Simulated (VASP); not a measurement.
# Al2O3 (P-3m1) in VASP: settings compared

Al2O3 is run at these levels: PBEsol+D3(BJ), LDA, PBEsol; tasks: single point, relaxation of cell and atoms.

Everything below comes from runs of VASP 6.6.1. Logs are shortened: lines on timing, memory, paths and dates and some standing lists are left out, and cuts for length are marked.

## Step 1: The cell of the first run

Symmetry: P-3m1, No. 164, trigonal system. Conventional cell: a = 2.976 Å, b = 2.976 Å, c = 7.314 Å, α = 90.00°, β = 90.00°, γ = 120.00°. Al (site symmetry 3m) has 4 O at 1.67 to 1.82 Å within 2.2 Å. Within 2.4 Å of O (site symmetry 3m) lie 3 Al at 1.82 Å. O (site symmetry -3m) has 2 Al at 1.67 Å within 2.2 Å.

## Step 2: Single point, PBEsol+D3(BJ)

INCAR

```
SYSTEM = Al2O3
PREC     = Accurate       ! precision mode
ENCUT    = 520            ! plane-wave cutoff, eV
EDIFF    = 1E-6           ! SCF threshold, eV
ISMEAR   = 0              ! smearing method
SIGMA    = 0.01           ! smearing width, eV
LREAL    = .FALSE.        ! projectors in reciprocal space
LASPH    = .TRUE.         ! aspherical terms in the spheres
NELM     = 60             ! most SCF steps
ALGO     = Normal         ! electronic algorithm
ISIF     = 2              ! what is computed and relaxed
LWAVE    = .FALSE.        ! write WAVECAR
LCHARG   = .FALSE.        ! write CHGCAR
GGA      = PS             ! functional
IVDW     = 12             ! dispersion correction
NBANDS   = 20             ! bands
```

KPOINTS

```
Automatic mesh
0
G
  12 12 4
  0 0 0
```

POSCAR

```
Al2O3
1.0
    2.9755310286     -0.0000002847      0.0000000000
   -1.4877652678      2.5768856029      0.0000000000
    0.0000000000      0.0000000000      7.3139202212
Al O
2 3
Direct
    0.0000000000      0.0000000000      0.2719304185
    0.0000000000      0.0000000000      0.7280695815
    0.3333333333      0.6666666667      0.1905347425
    0.6666666667      0.3333333333      0.8094652575
    0.0000000000      0.0000000000      0.5000000000
```

Potentials or basis: VASP PAW PBE potentials, release 64 (Al, O).

Command:

```sh
$ cat potpaw_PBE.64/Al/POTCAR potpaw_PBE.64/O/POTCAR > POTCAR
$ mpirun -np 1 vasp_std > vasp.out
```

OUTCAR:

```text
SYSTEM = Al2O3
   PREC = Accurate
   ENCUT = 520
   EDIFF = 1E-6
   ISMEAR = 0
   LREAL = .FALSE.
   LASPH = .TRUE.
   NELM = 60
   ISIF = 2
   GGA = PS
   IVDW = 12
 IVDW          = 12

 ion  position               nearest neighbor table
   1  0.000  0.000  0.272-   5 1.67   3 1.82   3 1.82   3 1.82   2 3.34
   2  0.000  0.000  0.728-   5 1.67   4 1.82   4 1.82   4 1.82   1 3.34
   3  0.333  0.667  0.191-   1 1.82   1 1.82   1 1.82
   4  0.667  0.333  0.809-   2 1.82   2 1.82   2 1.82
   5  0.000  0.000  0.500-   1 1.67   2 1.67

  LATTYP: Found a hexagonal cell.
 ALAT       =     2.9755310286
 C/A-ratio  =     2.4580218290

  Lattice vectors:

 A1 = (   2.9755310286,  -0.0000002847,   0.0000000000)
 A2 = (  -1.4877652678,   2.5768856029,   0.0000000000)
 A3 = (   0.0000000000,   0.0000000000,   7.3139202212)

Analysis of symmetry for initial positions (statically):
=====================================================================
 Subroutine PRICEL returns:
 Original cell was already a primitive cell.

 Routine SETGRP: Setting up the symmetry group for a
 hexagonal supercell.

 Subroutine GETGRP returns: Found 12 space group operations
 (whereof 12 operations were pure point group operations)
 out of a pool of 24 trial point group operations.

The static configuration has the point symmetry D_3d.

Analysis of symmetry for dynamics (positions and initial velocities):
=====================================================================
 Subroutine PRICEL returns:
 Original cell was already a primitive cell.

 Routine SETGRP: Setting up the symmetry group for a
 hexagonal supercell.

 Subroutine GETGRP returns: Found 12 space group operations
 (whereof 12 operations were pure point group operations)
 out of a pool of 24 trial point group operations.

The dynamic configuration has the point symmetry D_3d.

 Subroutine INISYM returns: Found 12 space group operations
 (whereof 12 operations are pure point group operations),
 and found     1 'primitive' translations

----------------------------------------------------------------------------------------

                                     Primitive cell

  volume of cell :      56.0802

  direct lattice vectors                    reciprocal lattice vectors
     2.975531029 -0.000000285  0.000000000     0.336074484  0.194032651  0.000000000
    -1.487765268  2.576885603  0.000000000     0.000000037  0.388065366  0.000000000
     0.000000000  0.000000000  7.313920221     0.000000000  0.000000000  0.136725582

  length of vectors
[... 92 lines left out ...]
   IBRION =     -1    ionic relax: 0-MD 1-quasi-New 2-CG
   NFREE  =      0    steps in history (QN), initial steepest desc. (CG)
   ISIF   =      2    stress and relaxation
   ISYM   =      2    0-nonsym 1-usesym 2-fastsym
   POTIM  = 0.5000    time-step for ionic-motion
   TEBEG  =    0.0;   TEEND  =   0.0 temperature during run
   PSTRESS=    0.0 pullay stress
   NELECT =      24.0000    total number of electrons
   NUPDOWN=      -1.0000    fix difference up-down
   EMIN   =  10.00;   EMAX   =-10.00  energy-range for DOS
   EFERMI =   0.00;   METHOD = LEGACY
   ISMEAR =     0;   SIGMA  =   0.01  broadening in eV -4-tet -1-fermi 0-gaus
   EFERMI_NEDOS =   21; number of points for ismear=-14 and -15
   IALGO  =     38    algorithm
   IMIX   =      4    mixing-type and parameters
     AMIX     =   0.40;   BMIX     =  1.00
     AMIX_MAG =   1.60;   BMIX_MAG =  1.00
  volume/ion in A,a.u.               =      11.22        75.69
  Fermi-wavevector in a.u.,A,eV,Ry     =   1.233697  2.331350 20.708192  1.522009
  Thomas-Fermi vector in A             =   2.368417
   LORBIT       =      0    0 simple, 1 ext, 2 COOP (PROOUT), +10 PAW based schemes
   GGA     = PS    functional components
   LHFCALC =     F    Hartree Fock is set to
   AEXX    =    0.0000 exact exchange contribution
   IVDW    =    12    specifies the selected vdW correction
   LEPSILON=     F    determine dielectric tensor
   LRPA    =     F    only Hartree local field effects (RPA)
 non-spin polarized calculation
 Gauss-broadening in eV      SIGMA  =   0.01
  energy-cutoff  :      520.00
  volume of cell :       56.08
 maximum number of plane-waves:      1547
 NGX is ok and might be reduce to    24

 number of electron      24.0000007 magnetization

 Free energy of the ion-electron system (eV)
  ---------------------------------------------------
  ext. energy  EPLUGINS =         0.00000000
  ---------------------------------------------------
  free energy    TOTEN  =       -37.72213007 eV

  energy without entropy =      -37.72213007  energy(sigma->0) =      -37.72213007

 E-fermi :   4.3943     XC(G=0): -10.2937

 val. band max:        4.3369485980   @ k =   0.0000   0.0000   0.0000
 cond. band min:       6.7452232839   @ k =   0.0000   0.0000   0.0000
 fundamental gap:      2.4082746859
 Fermi energy:         4.3943352415

 k-point     1 :       0.0000    0.0000    0.0000
  band No.  band energies     occupation
      1     -15.4736      2.00000
      2     -15.2086      2.00000
      3     -12.5864      2.00000
      4      -1.6581      2.00000
      5      -0.5036      2.00000
      6       0.5157      2.00000
[... 541 lines left out ...]
     19      17.2317      0.00000
     20      17.2438      0.00000

 [... further k-points ...]

------------------------ aborting loop because EDIFF is reached ----------------------------------------

 Edisp (eV)   -0.73614

 E8    (eV) :    -0.4441

  FORCE on cell =-STRESS in cart. coord.  units (eV):
  Direction    XX          YY          ZZ          XY          YZ          ZX
  --------------------------------------------------------------------------------------
  -------------------------------------------------------------------------------------
  Total       0.04472     0.04472     0.25613    -0.00000    -0.00000    -0.00000
  in kB       1.27771     1.27771     7.31745    -0.00000    -0.00000    -0.00000
  external pressure =        3.29 kB  Pullay stress =        0.00 kB

 VOLUME and BASIS-vectors are now :
 -----------------------------------------------------------------------------
  energy-cutoff  :      520.00
  volume of cell :       56.08
      direct lattice vectors                 reciprocal lattice vectors
     2.975531029 -0.000000285  0.000000000     0.336074484  0.194032651  0.000000000
    -1.487765268  2.576885603  0.000000000     0.000000037  0.388065366  0.000000000
     0.000000000  0.000000000  7.313920221     0.000000000  0.000000000  0.136725582

 POSITION                                       TOTAL-FORCE (eV/Angst)
 -----------------------------------------------------------------------------------
      0.00000      0.00000      1.98888        -0.000000     -0.000000     -0.096781
      0.00000      0.00000      5.32504         0.000000      0.000000      0.096781
      0.00000      1.71792      1.39356        -0.000000     -0.000000      0.000591
      1.48777      0.85896      5.92036        -0.000000      0.000000     -0.000591
      0.00000      0.00000      3.65696         0.000000      0.000000      0.000000
 -----------------------------------------------------------------------------------
    total drift:                                0.000000     -0.000000      0.000000

  FREE ENERGIE OF THE ION-ELECTRON SYSTEM (eV)
  ---------------------------------------------------
  free  energy   TOTEN  =       -38.4582689506 eV

  energy  without entropy=      -38.4582689506  energy(sigma->0) =      -38.45826895
```

OSZICAR:

```text
N       E                     dE             d eps       ncg     rms          rms(c)
DAV:   1     0.100402524903E+03    0.10040E+03   -0.12539E+04  2760   0.110E+03
DAV:   2    -0.362317398705E+02   -0.13663E+03   -0.13170E+03  3388   0.241E+02
DAV:   3    -0.427926371013E+02   -0.65609E+01   -0.65414E+01  3568   0.550E+01
DAV:   4    -0.428400891148E+02   -0.47452E-01   -0.47442E-01  3472   0.522E+00
DAV:   5    -0.428406202823E+02   -0.53117E-03   -0.53116E-03  3440   0.533E-01    0.132E+01
DAV:   6    -0.378961233259E+02    0.49445E+01   -0.15891E+01  3124   0.274E+01    0.517E+00
DAV:   7    -0.377983575569E+02    0.97766E-01   -0.49373E-01  3388   0.512E+00    0.268E+00
DAV:   8    -0.377298143500E+02    0.68543E-01   -0.84571E-02  3508   0.264E+00    0.824E-01
DAV:   9    -0.377212330755E+02    0.85813E-02   -0.30860E-02  3784   0.159E+00    0.237E-01
DAV:  10    -0.377220002344E+02   -0.76716E-03   -0.43281E-03  3220   0.472E-01    0.163E-01
DAV:  11    -0.377221487757E+02   -0.14854E-03   -0.89172E-04  3220   0.193E-01    0.330E-02
DAV:  12    -0.377221275392E+02    0.21237E-04   -0.10032E-04  3832   0.870E-02    0.909E-03
DAV:  13    -0.377221299584E+02   -0.24193E-05   -0.18333E-05  3188   0.337E-02    0.637E-03
DAV:  14    -0.377221300738E+02   -0.11538E-06   -0.12272E-06  2700   0.874E-03
   1 F= -.38458269E+02 E0= -.38458269E+02  d E =-.291358E-18
```

Run time: 74 s. Hardware: 1 thread of Oxide Virtual Turin-like, shared host; peak memory 0.19 GiB.

Results:

| Quantity | Value |
| --- | --- |
| Free energy | -38.4583 eV |
| Pressure | 0.3 GPa |
| Largest force | 0.097 eV/Å |
| Band gap on the k mesh | 2.41 eV |
| Dispersion energy per atom | -0.147 eV |

Forces on the atoms (eV/Å):
```
Al   0.000  0.000 -0.097
Al   0.000  0.000  0.097
O    0.000  0.000  0.001
O    0.000  0.000 -0.001
O    0.000  0.000  0.000
```

Stress tensor (GPa, compression positive):
```
0.13 0.00 0.00
0.00 0.13 0.00
0.00 0.00 0.73
```

Caveat: the PAW data sets were made with another functional, which shifts forces and pressure a little.

[end of part 1 of 2]
